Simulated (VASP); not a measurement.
Wanted: the native input for a VASP 6.6.1 run.

```
Task                   : single point
Functional             : PBE
Potentials or basis    : VASP PAW PBE potentials, release 64 (C)
Cutoff                 : 600 eV
k mesh                 : 8 × 8 × 8
Occupations            : gaussian, width 0.02 eV
Spin                   : no spin polarisation
Dipole correction      : no
Further INCAR settings : ALGO = Normal; EDIFF = 1e-06; NBANDS = 18
```

The structure of C lies in POSCAR:

```
C
1.0
    3.4221012171      0.0000000000      0.0000000000
    0.0000000000      3.4221012171      0.0000000000
    0.0000000000      0.0000000000      3.2317068698
C
5
Direct
    0.0000000000      0.2815094786      0.6271862693
    0.2815094786      0.0000000000      0.3728137307
    0.7184905214      0.0000000000      0.3728137307
    0.0000000000      0.7184905214      0.6271862693
    0.0000000000      0.0000000000      0.0000000000
```

These files were run (other wordings do the same):

INCAR

```
  PREC = Accurate
  ENCUT = 600
  EDIFF = 1E-6
  ISMEAR = 0
  SIGMA = 0.02
  LREAL = False
  LASPH = True
  NELM = 120
  ALGO = Normal
  ISIF = 2
  LWAVE = False
  LCHARG = True
  GGA = PE
  LELF = True
  LVHAR = True
  NBANDS = 18
  GGA_COMPAT = False
```

KPOINTS

```
Automatic mesh
0
Gamma
  8 8 8
```

Potentials or basis: VASP PAW PBE potentials, release 64 (C).

Command:

```console
$ cat potpaw_PBE.64/C/POTCAR > POTCAR
$ mpirun -np 1 vasp_std > vasp.out
```

Results of the run:

| Quantity | Value |
| --- | --- |
| Pressure | 0.0 GPa |
| Largest force | 0.041 eV/Å |
| Band gap on the k mesh | 1.83 eV (least direct gap 2.11 eV) |

It took 100 s on 1 thread of Intel Xeon 8481C, on a shared host, peak memory 0.17 GiB.
